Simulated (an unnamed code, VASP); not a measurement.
## Two plane-wave programs on LaBe

```
CELL_PARAMETERS angstrom
3.58035 0.00000 0.00000
0.00000 3.58035 0.00000
0.00000 0.00000 3.58035
ATOMIC_POSITIONS crystal
Be 0.00000 0.00000 0.00000
La 0.50000 0.50000 0.50000
```

Alike in both runs: task single point; functional HSE06; k mesh 3 × 3 × 3; occupations gaussian, width 0.243 eV; no spin polarisation.

|  | VASP | unnamed code |
| --- | --- | --- |
| version | VASP 6.6.1 | unnamed code |
| potentials or method | VASP PAW PBE potentials, release 64 (Be, La), cutoff 520 eV | PAW plane waves |
| valence electrons in the cell | 13 | 13 |

VASP gave:

```
pressure (GPa) : -2.9
```

What did the unnamed code give for the same quantities?

Pressure (GPa): -2.7.

The unnamed code's warnings: filled band counts differ across k points, stress exchange threshold loose, stress scf threshold loose.

The k mesh is coarse, so the values compare programs but aren't converged. Spin-orbit coupling is off throughout.
